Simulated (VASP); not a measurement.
Be3Se4, 7 atoms in the cell. The structure is hexagonal, space group P6/mmm (No. 191). The conventional cell has a = 7.286 Å, b = 7.286 Å, c = 5.347 Å, α = 90.00°, β = 90.00°, γ = 120.00°. Be (site symmetry mmm) has 2 Se at 2.10 Å within 2.8 Å. Within 2.8 Å of Se (site symmetry -6m2) lie 3 Be at 2.10 Å and 2 Se at 2.67 Å. Se (site symmetry -6m2) has 2 Se at 2.67 Å and 6 Be at 3.40 Å within 3.5 Å. The cell was generated, and may not be a known phase.

- Program: VASP 6.6.1
- Task: single point
- Functional: PBE
- Potentials or basis: VASP PAW PBE potentials, release 64 (Be, Se)
- Cutoff: 600 eV
- k mesh: 3 × 3 × 4
- Occupations: gaussian, width 0.2 eV
- Spin: no spin polarisation
- Dipole correction: no
- Further INCAR settings: ALGO = Normal; EDIFF = 1e-06; NBANDS = 24

Potentials or basis: VASP PAW PBE potentials, release 64 (Be, Se).

Command:

```sh
$ cat potpaw_PBE.64/Be/POTCAR potpaw_PBE.64/Se/POTCAR > POTCAR
$ mpirun -np 1 vasp_std > vasp.out
```

Hardware: 1 thread of Intel Xeon 8481C (shared host).

Q: How long does it take, and how much memory?

A: Run time: 2.5 min on 1 thread of Intel Xeon 8481C, on a shared host, peak memory 0.43 GiB. Counts: scf iterations 16, k points 9.
